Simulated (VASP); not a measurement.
# Ga2SbP (P-4m2) in VASP: single point with r2SCAN

Aim: the single point of Ga2SbP with r2SCAN.

All numbers are computed with VASP 6.6.1; they aren't measurements. Logs are shortened: lines on timing, memory, paths and dates and some standing lists are left out, and cuts for length are marked.

### 1 The cell of the first run

The structure is tetragonal, space group P-4m2 (No. 115). Conventional cell: a = 4.173 Å, b = 4.173 Å, c = 5.917 Å, α = 90.00°, β = 90.00°, γ = 90.00°. Within 3.3 Å of P (site symmetry -4m2) lie 4 Ga at 2.47 Å. Ga (site symmetry 2mm) has 2 P at 2.47 Å and 2 Sb at 2.65 Å within 3.3 Å. Sb (site symmetry -4m2) has 4 Ga at 2.65 Å within 3.5 Å.

### 2 Single point, r2SCAN (25.76 Å³/atom)

POSCAR reads:

```
Ga2SbP
1.0
    4.1728897397      0.0000000000      0.0000000000
    0.0000000000      4.1728897397      0.0000000000
    0.0000000000      0.0000000000      5.9173154494
P Ga Sb
1 2 1
Direct
    0.0000000000      0.0000000000      0.0000000000
    0.0000000000      0.5000000000      0.7759653733
    0.5000000000      0.0000000000      0.2240346267
    0.5000000000      0.5000000000      0.5000000000
```

INCAR.step1 reads:

```
PREC = Accurate
ENCUT = 550
ISMEAR = -1
SIGMA = 0.02
LREAL = F
LASPH = T
NELM = 120
NBANDS = 31
GGA = PE
ALGO = Normal
EDIFF = 1E-5
LWAVE = T
LCHARG = F
GGA_COMPAT = F
```

INCAR.step2 reads:

```
PREC = Accurate
ENCUT = 550
EDIFF = 1E-6
ISMEAR = -1
SIGMA = 0.02
LREAL = F
LASPH = T
NELM = 120
ALGO = Normal
ISIF = 2
LWAVE = F
LCHARG = F
METAGGA = R2SCAN
LMIXTAU = T
NBANDS = 31
ISTART = 1
GGA_COMPAT = F
```

KPOINTS reads:

```
Automatic mesh
0
Gamma
  6 6 4
```

Potentials or basis: VASP PAW PBE potentials, release 64 (P, Ga_d, Sb_d_GW).

Launch:

```sh
> cat potpaw_PBE.64/P/POTCAR potpaw_PBE.64/Ga_d/POTCAR potpaw_PBE.64/Sb_d_GW/POTCAR > POTCAR
> cp INCAR.step1 INCAR
> mpirun -np 1 vasp_std > vasp.out
> cp INCAR.step2 INCAR
> mpirun -np 1 vasp_std > vasp.out
```

OUTCAR:

```text
PREC = Accurate
   ENCUT = 550
   EDIFF = 1E-6
   ISMEAR = -1
   LREAL = F
   LASPH = T
   NELM = 120
   ISIF = 2
   METAGGA = R2SCAN
   ISTART = 1

 ion  position               nearest neighbor table
   1  0.000  0.000  0.000-   2 2.47   3 2.47   2 2.47   3 2.47
   2  0.000  0.500  0.776-   1 2.47   1 2.47   4 2.65   4 2.65
   3  0.500  0.000  0.224-   1 2.47   1 2.47   4 2.65   4 2.65
   4  0.500  0.500  0.500-   2 2.65   3 2.65   3 2.65   2 2.65

  LATTYP: Found a simple tetragonal cell.
 ALAT       =     4.1728897397
 C/A-ratio  =     1.4180378152

  Lattice vectors:

 A1 = (   4.1728897397,   0.0000000000,   0.0000000000)
 A2 = (   0.0000000000,   4.1728897397,   0.0000000000)
 A3 = (   0.0000000000,   0.0000000000,   5.9173154494)

Analysis of symmetry for initial positions (statically):
=====================================================================
 Subroutine PRICEL returns:
 Original cell was already a primitive cell.

 Routine SETGRP: Setting up the symmetry group for a
 simple tetragonal supercell.

 Subroutine GETGRP returns: Found  8 space group operations
 (whereof  8 operations were pure point group operations)
 out of a pool of 16 trial point group operations.

The static configuration has the point symmetry D_2d.

Analysis of symmetry for dynamics (positions and initial velocities):
=====================================================================
 Subroutine PRICEL returns:
 Original cell was already a primitive cell.

 Routine SETGRP: Setting up the symmetry group for a
 simple tetragonal supercell.

 Subroutine GETGRP returns: Found  8 space group operations
 (whereof  8 operations were pure point group operations)
 out of a pool of 16 trial point group operations.

The dynamic configuration has the point symmetry D_2d.

 Subroutine INISYM returns: Found  8 space group operations
 (whereof  8 operations are pure point group operations),
 and found     1 'primitive' translations

----------------------------------------------------------------------------------------

                                     Primitive cell

  volume of cell :     103.0383

  direct lattice vectors                    reciprocal lattice vectors
     4.172889740  0.000000000  0.000000000     0.239642086  0.000000000  0.000000000
     0.000000000  4.172889740  0.000000000     0.000000000  0.239642086  0.000000000
     0.000000000  0.000000000  5.917315449     0.000000000  0.000000000  0.168995554

  length of vectors
     4.172889740  4.172889740  5.917315449     0.239642086  0.239642086  0.168995554

  position of ions in fractional coordinates (direct lattice)
     0.000000000  0.000000000  0.000000000
     0.000000000  0.500000000  0.775965373
     0.500000000  0.000000000  0.224034627
     0.500000000  0.500000000  0.500000000

  ion indices of the primitive-cell ions
   primitive index   ion index
                 1           1
                 2           2
                 3           3
                 4           4

----------------------------------------------------------------------------------------

 KPOINTS: Automatic mesh

Automatic generation of k-mesh.
 Grid dimensions read from file:
 generate k-points for:    6    6    4

 Generating k-lattice:

  Cartesian coordinates                     Fractional coordinates (reciprocal lattice)
     0.039940348  0.000000000  0.000000000     0.166666667  0.000000000  0.000000000
     0.000000000  0.039940348  0.000000000     0.000000000  0.166666667  0.000000000
     0.000000000  0.000000000  0.042248888     0.000000000  0.000000000  0.250000000

  Length of vectors
     0.039940348  0.039940348  0.042248888

  Shift w.r.t. Gamma in fractional coordinates (k-lattice)
     0.000000000  0.000000000  0.000000000

 Subroutine IBZKPT returns following result:
 ===========================================

 Found     30 irreducible k-points:

 Following reciprocal coordinates:
            Coordinates               Weight
  0.000000  0.000000  0.000000      1.000000
  0.166667  0.000000  0.000000      4.000000
  0.333333  0.000000  0.000000      4.000000
  0.500000  0.000000  0.000000      2.000000
  0.166667  0.166667  0.000000      4.000000
  0.333333  0.166667  0.000000      8.000000
[... 16 lines left out ...]
  0.333333  0.000000  0.500000      4.000000
  0.500000  0.000000  0.500000      2.000000
 [... further k-points ...]
   k-points           NKPTS =     30   k-points in BZ     NKDIM =     30   number of bands    NBANDS=     31
   number of dos      NEDOS =    301   number of ions     NIONS =      4
   total plane-waves  NPLWV =  49152
   dimension x,y,z NGX =    32 NGY =   32 NGZ =   48
   dimension x,y,z NGXF=    64 NGYF=   64 NGZF=   96
   ions per type =               1   2   1
   NGX,Y,Z   is equivalent  to a cutoff of  12.75, 12.75, 13.49 a.u.
   NGXF,Y,Z  is equivalent  to a cutoff of  25.50, 25.50, 26.97 a.u.
 SYSTEM =  unknown system
   PREC   = accura    normal or accurate (medium, high low for compatibility)
   ISTART =      1    job   : 0-new  1-cont  2-samecut
   ICHARG =      0    charge: 1-file 2-atom 10-const
   ISPIN  =      1    spin polarized calculation?
   LNONCOLLINEAR =      F non collinear calculations
   LSORBIT =      F    spin-orbit coupling
   LASPH  =      T    aspherical Exc in radial PAW
   ENCUT  =  550.0 eV  40.42 Ry    6.36 a.u.   7.98  7.98 11.32*2*pi/ulx,y,z
   NELM   =    120;   NELMIN=  2; NELMDL=  0     # of ELM steps
   EDIFF  = 0.1E-05   stopping-criterion for ELM
   LREAL  =      F    real-space projection
   EDIFFG = 0.1E-04   stopping-criterion for IOM
   NSW    =      0    number of steps for IOM
   IBRION =     -1    ionic relax: 0-MD 1-quasi-New 2-CG
   NFREE  =      0    steps in history (QN), initial steepest desc. (CG)
   ISIF   =      2    stress and relaxation
   ISYM   =      2    0-nonsym 1-usesym 2-fastsym
   POTIM  = 0.5000    time-step for ionic-motion
   TEBEG  =    0.0;   TEEND  =   0.0 temperature during run
   PSTRESS=    0.0 pullay stress
   NELECT =      46.0000    total number of electrons
   NUPDOWN=      -1.0000    fix difference up-down
   EMIN   =  10.00;   EMAX   =-10.00  energy-range for DOS
   EFERMI =   0.00;   METHOD = LEGACY
   ISMEAR =    -1;   SIGMA  =   0.02  broadening in eV -4-tet -1-fermi 0-gaus
   EFERMI_NEDOS =   21; number of points for ismear=-14 and -15
   IALGO  =     38    algorithm
   IMIX   =      4    mixing-type and parameters
     AMIX     =   0.40;   BMIX     =  1.00
     AMIX_MAG =   1.60;   BMIX_MAG =  1.00
  volume/ion in A,a.u.               =      25.76       173.83
  Fermi-wavevector in a.u.,A,eV,Ry     =   1.251203  2.364432 21.300057  1.565510
  Thomas-Fermi vector in A             =   2.385162
   LORBIT       =      0    0 simple, 1 ext, 2 COOP (PROOUT), +10 PAW based schemes
   METAGGA = R2SCAN    functional components
   LHFCALC =     F    Hartree Fock is set to
   AEXX    =    0.0000 exact exchange contribution
   IVDW    =     0    specifies the selected vdW correction
   LEPSILON=     F    determine dielectric tensor
   LRPA    =     F    only Hartree local field effects (RPA)
 non-spin polarized calculation
  energy-cutoff  :      550.00
  volume of cell :      103.04
 maximum number of plane-waves:      3080
 NGX is ok and might be reduce to    32
   NGX = 15   NGY = 15   NGZ = 23

 number of electron      45.9999976 magnetization

 Free energy of the ion-electron system (eV)
  ---------------------------------------------------
  ext. energy  EPLUGINS =         0.00000000
  ---------------------------------------------------
  free energy    TOTEN  =       -58.70195702 eV

  energy without entropy =      -58.70193472  energy(sigma->0) =      -58.70194587

 E-fermi :   3.7911     XC(G=0): -10.0294

 val. band max:        3.6751982078   @ k =   0.0000   0.0000   0.0000
 cond. band min:       3.8926788710   @ k =   0.0000   0.0000   0.0000
 fundamental gap:      0.2174806632
 Fermi energy:         3.7911024195

 k-point     1 :       0.0000    0.0000    0.0000
  band No.  band energies     occupation
      1     -25.5021      2.00000
      2     -25.5021      2.00000
      3     -25.4962      2.00000
      4     -25.4828      2.00000
      5     -25.4676      2.00000
      6     -11.7985      2.00000
[... 23 lines left out ...]
     30      10.7888      0.00000
     31      12.9035      0.00000

 k-point     2 :       0.1667    0.0000    0.0000
  band No.  band energies     occupation
      1     -25.5027      2.00000
      2     -25.5020      2.00000
      3     -25.4947      2.00000
      4     -25.4821      2.00000
      5     -25.4681      2.00000
      6     -11.7949      2.00000
[... 23 lines left out ...]
     30      11.4884      0.00000
     31      11.6481      0.00000

 k-point     3 :       0.3333    0.0000    0.0000
  band No.  band energies     occupation
      1     -25.5039      2.00000
      2     -25.5020      2.00000
      3     -25.4920      2.00000
      4     -25.4804      2.00000
      5     -25.4690      2.00000
      6     -11.7889      2.00000
[... 23 lines left out ...]
     30      10.2262      0.00000
     31      10.7394      0.00000

 k-point     4 :       0.5000    0.0000    0.0000
  band No.  band energies     occupation
      1     -25.5045      2.00000
      2     -25.5020      2.00000
      3     -25.4909      2.00000
      4     -25.4793      2.00000
      5     -25.4694      2.00000
      6     -11.7864      2.00000
[... 23 lines left out ...]
     30       9.7253      0.00000
     31       9.9095      0.00000

 k-point     5 :       0.1667    0.1667    0.0000
  band No.  band energies     occupation
      1     -25.5027      2.00000
      2     -25.5026      2.00000
      3     -25.4930      2.00000
      4     -25.4816      2.00000
      5     -25.4685      2.00000
      6     -11.7928      2.00000
[... 23 lines left out ...]
     30      10.2897      0.00000
     31      10.5718      0.00000
[... 542 lines left out ...]
     30      10.0052      0.00000
     31      10.0052      0.00000

 k-point    22 :       0.1667    0.0000    0.5000
  band No.  band energies     occupation
      1     -25.5027      2.00000
      2     -25.5021      2.00000
      3     -25.4947      2.00000
      4     -25.4821      2.00000
      5     -25.4681      2.00000
      6     -11.7828      2.00000
[... 23 lines left out ...]
     30       9.4038      0.00000
     31       9.5766      0.00000

 k-point    23 :       0.3333    0.0000    0.5000
  band No.  band energies     occupation
      1     -25.5039      2.00000
      2     -25.5020      2.00000
      3     -25.4920      2.00000
      4     -25.4803      2.00000
      5     -25.4690      2.00000
      6     -11.7839      2.00000
[... 23 lines left out ...]
     30       9.9645      0.00000
     31      11.5077      0.00000

 k-point    24 :       0.5000    0.0000    0.5000
  band No.  band energies     occupation
      1     -25.5045      2.00000
      2     -25.5020      2.00000
      3     -25.4909      2.00000
      4     -25.4792      2.00000
      5     -25.4694      2.00000
      6     -11.7860      2.00000
[... 23 lines left out ...]
     30      10.7285      0.00000
     31      11.5869      0.00000

 [... further k-points ...]
[... 5 lines left out ...]
  --------------------------------------------------------------------------------------
  -------------------------------------------------------------------------------------
  Total       -2.2192064     -2.2192064     -2.2567616      0.0000000      0.0000000     -0.0000000
  in kB      -34.5072010    -34.5072010    -35.0911593      0.0000000      0.0000000     -0.0000000
  external PRESSURE =     -34.7018538 kB  Pullay stress =       0.0000000 kB

 VOLUME and BASIS-vectors are now :
 -----------------------------------------------------------------------------
  energy-cutoff  :      550.00
  volume of cell :      103.04
      direct lattice vectors                 reciprocal lattice vectors
     4.172889740  0.000000000  0.000000000     0.239642086  0.000000000  0.000000000
     0.000000000  4.172889740  0.000000000     0.000000000  0.239642086  0.000000000
     0.000000000  0.000000000  5.917315449     0.000000000  0.000000000  0.168995554

 POSITION                                       TOTAL-FORCE (eV/Angst)
 -----------------------------------------------------------------------------------
      0.00000      0.00000      0.00000         0.000000     -0.000000      0.000000
      0.00000      2.08644      4.59163        -0.000000     -0.000000     -0.061079
      2.08644      0.00000      1.32568        -0.000000     -0.000000      0.061079
      2.08644      2.08644      2.95866        -0.000000      0.000000      0.000000
 -----------------------------------------------------------------------------------
    total drift:                                0.000000      0.000000      0.000000

  FREE ENERGIE OF THE ION-ELECTRON SYSTEM (eV)
  ---------------------------------------------------
  free  energy   TOTEN  =       -58.7019570211 eV

  energy  without entropy=      -58.7019347236  energy(sigma->0) =      -58.70194587
```

Wall time 3.4 min (1 thread of Intel Xeon Platinum 8375C at 2.90GHz (Ice Lake), shared host); peak memory 0.31 GiB.

What came out:

| Item | Value |
| --- | --- |
| Free energy | -58.7020 eV |
| Pressure | -3.5 GPa |
| Largest force | 0.061 eV/Å |
| Band gap on the k mesh | 0.22 eV |

Forces on the atoms (eV/Å):
```
P    0.000  0.000  0.000
Ga   0.000  0.000 -0.061
Ga   0.000  0.000  0.061
Sb   0.000  0.000  0.000
```

Caveat: the cell stands under tension; semilocal functionals underestimate gaps, and a narrow one can read as zero; the PAW data sets were made with another functional, which shifts forces and pressure a little; spin-orbit coupling is left out, which moves the levels of the heavy elements.
